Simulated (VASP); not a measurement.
# NiO (R-3m) in VASP: a series of runs

Runs on NiO. Level: PBE+U. Tasks: single point.

All numbers are computed with VASP 6.6.1; they aren't measurements. Logs are shortened: lines on timing, memory, paths and dates and some standing lists are left out, and cuts for length are marked.

**1. The cell of the first run**

Symmetry: R-3m, No. 166, trigonal system. The conventional cell has a = 2.876 Å, b = 2.876 Å, c = 6.992 Å, α = 90.00°, β = 90.00°, γ = 120.00°. Ni (site symmetry -3m) has 6 O at 2.03 Å within 2.7 Å. Within 2.7 Å of O (site symmetry -3m) lie 6 Ni at 2.03 Å.

**2. Single point, PBE+U, collinear spin, antiferromagnetic start**

INCAR

```
SYSTEM = NiO
ALGO = Normal ; EDIFF = 1E-6
ENCUT = 600 ; GGA = PE
GGA_COMPAT = .False. ; ISIF = 2
ISMEAR = 0 ; ISPIN = 2
LASPH = .True. ; LCHARG = .False.
LDAU = .True. ; LDAUJ = 0 0
LDAUL = 2 -1 ; LDAUPRINT = 1
LDAUTYPE = 2 ; LDAUU = 6.2 0
LMAXMIX = 4 ; LORBIT = 11
LREAL = .False. ; LWAVE = .False.
MAGMOM = 2 -2 0 0 ; NBANDS = 28
NELM = 200 ; PREC = Accurate
SIGMA = 0.1
```

KPOINTS

```
k-points
0
Gamma
  9 9 9
  0 0 0
```

POSCAR

```
NiO
1.0
    0.0000000000      1.6606214600      4.6616119200
   -1.4381403700     -0.8303107300      4.6616119200
    1.4381403700     -0.8303107300      4.6616119200
Ni O
2 2
Direct
    0.5000000000     -0.5000000000      0.5000000000
    1.0000000000      0.0000000000      1.0000000000
    0.2500000000      0.2500000000      0.2500000000
    0.7500000000      0.7500000000      0.7500000000
```

Potentials or basis: VASP PAW PBE potentials, release 64 (Ni, O).

The run is started by

```bash
cat potpaw_PBE.64/Ni/POTCAR potpaw_PBE.64/O/POTCAR > POTCAR
mpirun -np 1 vasp_std > vasp.out
```

OUTCAR:

```text
SYSTEM = NiO
   EDIFF = 1E-6
   ENCUT = 600
   GGA = PE
   ISIF = 2
   ISMEAR = 0
   ISPIN = 2
   LASPH = .True.
   LORBIT = 11
   LREAL = .False.
   NELM = 200
   PREC = Accurate

 ion  position               nearest neighbor table
   1  0.500  0.500  0.500-   3 2.03   3 2.03   4 2.03   4 2.03   3 2.03   4 2.03   2 2.86   2 2.86
                             2 2.86   2 2.86   2 2.86   2 2.86
   2  0.000  0.000  0.000-   4 2.03   4 2.03   3 2.03   3 2.03   4 2.03   3 2.03   1 2.86   1 2.86
                             1 2.86   1 2.86   1 2.86   1 2.86
   3  0.250  0.250  0.250-   2 2.03   2 2.03   1 2.03   1 2.03   2 2.03   1 2.03
   4  0.750  0.750  0.750-   1 2.03   1 2.03   2 2.03   2 2.03   1 2.03   2 2.03

  LATTYP: Found a trigonal (rhomboedric) cell.
 ALAT       =     4.9485643701
 COS(alpha) =     0.8310827109

  Lattice vectors:

 A1 = (   0.0000000000,   1.6606214600,   4.6616119200)
 A2 = (  -1.4381403700,  -0.8303107300,   4.6616119200)
 A3 = (   1.4381403700,  -0.8303107300,   4.6616119200)

Analysis of symmetry for initial positions (statically):
=====================================================================
 Subroutine PRICEL returns following result:

  LATTYP: Found a trigonal (rhomboedric) cell.
 ALAT       =     2.8618735219
 COS(alpha) =     0.4949531372
[... 12 lines left out ...]
 Subroutine GETGRP returns: Found 12 space group operations
 (whereof 12 operations were pure point group operations)
 out of a pool of 12 trial point group operations.

The static configuration has the point symmetry D_3d.

Analysis of symmetry for dynamics (positions and initial velocities):
=====================================================================
 Subroutine PRICEL returns following result:

  LATTYP: Found a trigonal (rhomboedric) cell.
 ALAT       =     2.8618735219
 COS(alpha) =     0.4949531372
[... 12 lines left out ...]
 Subroutine GETGRP returns: Found 12 space group operations
 (whereof 12 operations were pure point group operations)
 out of a pool of 12 trial point group operations.

The dynamic configuration has the point symmetry D_3d.

Analysis of structural, dynamic, and magnetic symmetry:
=====================================================================
 Subroutine PRICEL returns following result:

  LATTYP: Found a trigonal (rhomboedric) cell.
 ALAT       =     2.8618735219
 COS(alpha) =     0.4949531372
[... 12 lines left out ...]
 Subroutine GETGRP returns: Found 12 space group operations
 (whereof 12 operations were pure point group operations)
 out of a pool of 12 trial point group operations.

The overall configuration has the point symmetry D_3d.

 Subroutine INISYM returns: Found 12 space group operations
 (whereof 12 operations are pure point group operations),
 and found     2 'primitive' translations

----------------------------------------------------------------------------------------

                                     Primitive cell

  volume of cell :      16.6993

  direct lattice vectors                    reciprocal lattice vectors
    -1.438140370  0.830310730  2.330805960    -0.347671208  0.200728066  0.143012048
     0.000000000 -1.660621460  2.330805960     0.000000000 -0.401456131  0.143012048
     1.438140370  0.830310730  2.330805960     0.347671208  0.200728066  0.143012048

  length of vectors
     2.861873522  2.861873522  2.861873522     0.426168360  0.426168360  0.426168360

  position of ions in fractional coordinates (direct lattice)
     1.000000000  0.000000000  1.000000000
     0.500000000  0.500000000  0.500000000

  ion indices of the primitive-cell ions
   primitive index   ion index
                 1           1
                 2           3

----------------------------------------------------------------------------------------

 KPOINTS: k-points

Automatic generation of k-mesh.
 Grid dimensions read from file:
 generate k-points for:    9    9    9

 Generating k-lattice:

  Cartesian coordinates                     Fractional coordinates (reciprocal lattice)
[... 83 lines left out ...]
  Thomas-Fermi vector in A             =   2.708911
   LORBIT       =     11    0 simple, 1 ext, 2 COOP (PROOUT), +10 PAW based schemes
 LDA+U is selected, type is set to LDAUTYPE =  2
   angular momentum for each species LDAUL =     2   -1
   U (eV)           for each species LDAUU =   6.2  0.0
   J (eV)           for each species LDAUJ =   0.0  0.0
   GGA     = PE    functional components
   LHFCALC =     F    Hartree Fock is set to
   AEXX    =    0.0000 exact exchange contribution
   IVDW    =     0    specifies the selected vdW correction
   LEPSILON=     F    determine dielectric tensor
   LRPA    =     F    only Hartree local field effects (RPA)
 spin polarized calculation
 Gauss-broadening in eV      SIGMA  =   0.10
  energy-cutoff  :      600.00
  volume of cell :       33.40
 maximum number of plane-waves:      1126
   NGX = 19   NGY = 19   NGZ = 19

 number of electron      31.9999994 magnetization       0.0000000

atom =   1  type =  1  l = 2

 onsite density matrix

spin component  1

  1.0070 -0.0000  0.0000 -0.0279  0.0000
 -0.0000  1.0263 -0.0000  0.0000 -0.0279
  0.0000 -0.0000  0.9870 -0.0000  0.0000
 -0.0279  0.0000 -0.0000  1.0263 -0.0000
  0.0000 -0.0279  0.0000 -0.0000  1.0070

spin component  2

  0.7148 -0.0000 -0.0000  0.3805  0.0000
 -0.0000  0.4495  0.0000 -0.0000  0.3805
 -0.0000  0.0000  0.9851 -0.0000  0.0000
  0.3805 -0.0000 -0.0000  0.4495 -0.0000
  0.0000  0.3805  0.0000 -0.0000  0.7148

 occupancies and eigenvectors

  o =  0.1792  v =  0.0000  0.0000  0.0000  0.0000  0.0000  0.5791  0.0000  0.0000 -0.8152 -0.0000      0.0000  0.0000  0.0000  0.0000  0.0000  0.0000  0.0000  0.0000  0.0000  0.0000
  o =  0.1792  v =  0.0000  0.0000  0.0000  0.0000  0.0000  0.0000 -0.8152 -0.0000 -0.0000  0.5791      0.0000  0.0000  0.0000  0.0000  0.0000  0.0000  0.0000  0.0000  0.0000  0.0000
  o =  0.9851  v =  0.0000  0.0000  0.0000  0.0000  0.0000  0.0000 -0.0000  1.0000  0.0000 -0.0000      0.0000  0.0000  0.0000  0.0000  0.0000  0.0000  0.0000  0.0000  0.0000  0.0000
  o =  0.9851  v =  0.0000  0.0000  0.0000  0.0000  0.0000 -0.8152  0.0000  0.0000 -0.5791 -0.0000      0.0000  0.0000  0.0000  0.0000  0.0000  0.0000  0.0000  0.0000  0.0000  0.0000
  o =  0.9851  v =  0.0000  0.0000  0.0000  0.0000  0.0000  0.0000 -0.5791 -0.0000  0.0000 -0.8152      0.0000  0.0000  0.0000  0.0000  0.0000  0.0000  0.0000  0.0000  0.0000  0.0000
  o =  0.9870  v =  0.0000 -0.0000  1.0000  0.0000 -0.0000  0.0000  0.0000  0.0000  0.0000  0.0000      0.0000  0.0000  0.0000  0.0000  0.0000  0.0000  0.0000  0.0000  0.0000  0.0000
  o =  0.9871  v = -0.8146  0.0000  0.0000 -0.5801  0.0000  0.0000  0.0000  0.0000  0.0000  0.0000      0.0000  0.0000  0.0000  0.0000  0.0000  0.0000  0.0000  0.0000  0.0000  0.0000
  o =  0.9871  v = -0.0000 -0.5801 -0.0000 -0.0000 -0.8146  0.0000  0.0000  0.0000  0.0000  0.0000      0.0000  0.0000  0.0000  0.0000  0.0000  0.0000  0.0000  0.0000  0.0000  0.0000
  o =  1.0461  v = -0.5801 -0.0000  0.0000  0.8146  0.0000  0.0000  0.0000  0.0000  0.0000  0.0000      0.0000  0.0000  0.0000  0.0000  0.0000  0.0000  0.0000  0.0000  0.0000  0.0000
  o =  1.0461  v =  0.0000 -0.8146  0.0000 -0.0000  0.5801  0.0000  0.0000  0.0000  0.0000  0.0000      0.0000  0.0000  0.0000  0.0000  0.0000  0.0000  0.0000  0.0000  0.0000  0.0000

atom =   2  type =  1  l = 2

 onsite density matrix

spin component  1

  0.7148 -0.0000  0.0000  0.3805 -0.0000
 -0.0000  0.4495  0.0000  0.0000  0.3805
  0.0000  0.0000  0.9851  0.0000  0.0000
  0.3805  0.0000  0.0000  0.4495 -0.0000
 -0.0000  0.3805  0.0000 -0.0000  0.7148

spin component  2

  1.0070  0.0000  0.0000 -0.0279 -0.0000
  0.0000  1.0263 -0.0000 -0.0000 -0.0279
  0.0000 -0.0000  0.9870  0.0000  0.0000
 -0.0279 -0.0000  0.0000  1.0263 -0.0000
 -0.0000 -0.0279  0.0000 -0.0000  1.0070

 occupancies and eigenvectors

  o =  0.1792  v =  0.5791  0.0000 -0.0000 -0.8152  0.0000  0.0000  0.0000  0.0000  0.0000  0.0000      0.0000  0.0000  0.0000  0.0000  0.0000  0.0000  0.0000  0.0000  0.0000  0.0000
  o =  0.1792  v =  0.0000  0.8152  0.0000 -0.0000 -0.5791  0.0000  0.0000  0.0000  0.0000  0.0000      0.0000  0.0000  0.0000  0.0000  0.0000  0.0000  0.0000  0.0000  0.0000  0.0000
  o =  0.9851  v =  0.0000  0.0000 -1.0000  0.0000  0.0000  0.0000  0.0000  0.0000  0.0000  0.0000      0.0000  0.0000  0.0000  0.0000  0.0000  0.0000  0.0000  0.0000  0.0000  0.0000
  o =  0.9851  v = -0.8152  0.0000 -0.0000 -0.5791  0.0000  0.0000  0.0000  0.0000  0.0000  0.0000      0.0000  0.0000  0.0000  0.0000  0.0000  0.0000  0.0000  0.0000  0.0000  0.0000
  o =  0.9851  v =  0.0000  0.5791  0.0000 -0.0000  0.8152  0.0000  0.0000  0.0000  0.0000  0.0000      0.0000  0.0000  0.0000  0.0000  0.0000  0.0000  0.0000  0.0000  0.0000  0.0000
  o =  0.9870  v =  0.0000  0.0000  0.0000  0.0000  0.0000 -0.0000 -0.0000  1.0000 -0.0000 -0.0000      0.0000  0.0000  0.0000  0.0000  0.0000  0.0000  0.0000  0.0000  0.0000  0.0000
  o =  0.9871  v =  0.0000  0.0000  0.0000  0.0000  0.0000 -0.8146 -0.0000 -0.0000 -0.5801 -0.0000      0.0000  0.0000  0.0000  0.0000  0.0000  0.0000  0.0000  0.0000  0.0000  0.0000
  o =  0.9871  v =  0.0000  0.0000  0.0000  0.0000  0.0000 -0.0000  0.5801  0.0000 -0.0000  0.8146      0.0000  0.0000  0.0000  0.0000  0.0000  0.0000  0.0000  0.0000  0.0000  0.0000
  o =  1.0461  v =  0.0000  0.0000  0.0000  0.0000  0.0000 -0.5801  0.0000 -0.0000  0.8146 -0.0000      0.0000  0.0000  0.0000  0.0000  0.0000  0.0000  0.0000  0.0000  0.0000  0.0000
  o =  1.0461  v =  0.0000  0.0000  0.0000  0.0000  0.0000  0.0000  0.8146 -0.0000 -0.0000 -0.5801      0.0000  0.0000  0.0000  0.0000  0.0000  0.0000  0.0000  0.0000  0.0000  0.0000

 number of electron      31.9999994 magnetization      -0.0000000

 Free energy of the ion-electron system (eV)
  ---------------------------------------------------
  ext. energy  EPLUGINS =         0.00000000
  ---------------------------------------------------
  free energy    TOTEN  =       -20.29391988 eV

  energy without entropy =      -20.29391988  energy(sigma->0) =      -20.29391988

 E-fermi :   7.8256     XC(G=0): -13.1608

 val. band max:        7.4212306207   @ k =   0.4444   0.4444   0.4444
 cond. band min:      11.2056386276   @ k =   0.4444   0.2222   0.2222
 fundamental gap:      3.7844080069
 Fermi energy:         7.8256136335

 spin component 1

 k-point     1 :       0.0000    0.0000    0.0000
  band No.  band energies     occupation
      1     -11.5545      1.00000
      2      -9.8208      1.00000
      3      -0.2064      1.00000
      4       0.9654      1.00000
      5       0.9654      1.00000
      6       3.2274      1.00000
[... 1481 lines left out ...]
     27      27.1651      0.00000
     28      30.3145      0.00000

 [... further k-points ...]

------------------------ aborting loop because EDIFF is reached ----------------------------------------

  FORCE on cell =-STRESS in cart. coord.  units (eV):
  Direction    XX          YY          ZZ          XY          YZ          ZX
  --------------------------------------------------------------------------------------
  -------------------------------------------------------------------------------------
  Total        4.0500915      4.0500915      4.2649070      0.0000000      0.0000000      0.0000000
  in kB      194.2880629    194.2880630    204.5930377      0.0000000      0.0000000      0.0000000
  external PRESSURE =     197.7230545 kB  Pullay stress =       0.0000000 kB

 VOLUME and BASIS-vectors are now :
 -----------------------------------------------------------------------------
  energy-cutoff  :      600.00
  volume of cell :       33.40
      direct lattice vectors                 reciprocal lattice vectors
     0.000000000  1.660621460  4.661611920     0.000000000  0.401456131  0.071506024
    -1.438140370 -0.830310730  4.661611920    -0.347671208 -0.200728066  0.071506024
     1.438140370 -0.830310730  4.661611920     0.347671208 -0.200728066  0.071506024

 POSITION                                       TOTAL-FORCE (eV/Angst)
 -----------------------------------------------------------------------------------
      0.00000      0.00000      6.99242        -0.000000     -0.000000     -0.000000
      0.00000      0.00000      0.00000         0.000000     -0.000000     -0.000000
      0.00000      0.00000      3.49621         0.000000      0.000000      0.000000
      0.00000      0.00000     10.48863        -0.000000     -0.000000      0.000000
 -----------------------------------------------------------------------------------
    total drift:                               -0.000000      0.000000      0.000000

  FREE ENERGIE OF THE ION-ELECTRON SYSTEM (eV)
  ---------------------------------------------------
  free  energy   TOTEN  =       -20.2939198815 eV

  energy  without entropy=      -20.2939198814  energy(sigma->0) =      -20.29391988

 total charge

# of ion       s       p       d       tot
------------------------------------------
    1        0.370   0.496   8.334   9.200
    2        0.370   0.496   8.334   9.200
    3        1.547   3.525   0.000   5.071
    4        1.547   3.525   0.000   5.071
--------------------------------------------------
tot          3.833   8.040  16.668  28.542

 magnetization (x)

# of ion       s       p       d       tot
------------------------------------------
    1       -0.004  -0.008   1.737   1.726
    2        0.004   0.008  -1.737  -1.726
    3        0.000   0.000   0.000   0.000
    4        0.000   0.000   0.000   0.000
--------------------------------------------------
tot          0.000   0.000   0.000   0.000
```

Wall time 17 min (1 thread of Oxide Virtual Turin-like, shared host); peak memory 0.34 GiB.

Results:

```
Free energy                                           : -20.2939 eV
Pressure                                              : 19.8 GPa
Band gap on the k mesh                                : 3.78 eV
Net moment                                            : 0.00 μB per cell
Site moments                                          : Ni +1.73, -1.73; O +0.00 μB
Valence electrons inside the program's atomic spheres : Ni 9.20; O 5.07
```

Stress tensor (GPa, compression positive):
```
19.43  0.00  0.00
 0.00 19.43  0.00
 0.00  0.00 20.46
```

Eigenvalues of the final occupation matrices:
```tsv
site	spin	trace	eigenvalues
site 1 d	1	5.05	0.99 0.99 0.99 1.05 1.05
site 1 d	2	3.31	0.18 0.18 0.99 0.99 0.99
site 2 d	1	3.31	0.18 0.18 0.99 0.99 0.99
site 2 d	2	5.05	0.99 0.99 0.99 1.05 1.05
```

Caveat: the cell stands under pressure.

**3. Single point, PBE+U, collinear spin, antiferromagnetic start**

This run uses another cell than the first one, of 9.59 Å³/atom.

INCAR

```
PREC = Accurate
ENCUT = 600
EDIFF = 1E-6
ISMEAR = 0
SIGMA = 0.1
LREAL = F
LASPH = T
NELM = 200
ALGO = Normal
ISIF = 2
LWAVE = F
LCHARG = F
ISPIN = 2
MAGMOM = 1.8 -1.8 0 0
LORBIT = 11
LMAXMIX = 4
LDAU = T
LDAUTYPE = 2
LDAUL = 2 -1
LDAUU = 6.2 0
LDAUJ = 0 0
LDAUPRINT = 1
GGA = PE
NBANDS = 28
GGA_COMPAT = F
```

KPOINTS

```
Automatic mesh
0
Gamma
  9 9 9
```

POSCAR

```
NiO
1.0
    0.0000000000      1.7356595004      4.9025311914
   -1.5031252197     -0.8678297502      4.9025311914
    1.5031252197     -0.8678297502      4.9025311914
Ni O
2 2
Direct
    0.5000000000     -0.5000000000      0.5000000000
    1.0000000000      0.0000000000      1.0000000000
    0.2500000000      0.2500000000      0.2500000000
    0.7500000000      0.7500000000      0.7500000000
```

Potentials or basis: VASP PAW PBE potentials, release 64 (Ni, O).

The run is started by

```bash
cat potpaw_PBE.64/Ni/POTCAR potpaw_PBE.64/O/POTCAR > POTCAR
mpirun -np 1 vasp_std > vasp.out
```

Wall time 19 min (1 thread of Oxide Virtual Turin-like, shared host); peak memory 0.38 GiB.

It converged, with:

```yaml
Free_energy: -20.4401 eV
Pressure: -8.1 GPa
Band_gap_on_the_k_mesh: 3.06 eV
Net_moment: 0.00 μB per cell
Site_moments: Ni +1.76, -1.76; O +0.00 μB
Valence_electrons_inside_the_program's_atomic_spheres: Ni 8.91; O 5.00
```

Stress tensor (GPa, compression positive):
```
-8.11  0.00  0.00
 0.00 -8.11  0.00
 0.00  0.00 -8.02
```

Levels at points of the mesh, in eV from the valence-band top:
Spin up:
```csv
k point,band 14,band 15,band 16,band 17,band 18,band 19
"(0.00, 0.00, 0.00)",-0.67,-0.67,-0.65,3.06,4.25,4.25
```
Spin down:
| k point | band 14 | band 15 | band 16 | band 17 | band 18 | band 19 |
| --- | --- | --- | --- | --- | --- | --- |
| (0.00, 0.00, 0.00) | -0.67 | -0.67 | -0.65 | 3.06 | 4.25 | 4.25 |

Eigenvalues of the final occupation matrices:
| site | spin | trace | eigenvalues |
| --- | --- | --- | --- |
| site 1 d | 1 | 5.00 | 0.98 0.98 0.98 1.02 1.02 |
| site 1 d | 2 | 3.23 | 0.14 0.14 0.98 0.98 0.98 |
| site 2 d | 1 | 3.23 | 0.14 0.14 0.98 0.98 0.98 |
| site 2 d | 2 | 5.00 | 0.98 0.98 0.98 1.02 1.02 |

Caveat: the cell stands under tension. The state reached can hang on the start; a lower one may exist.
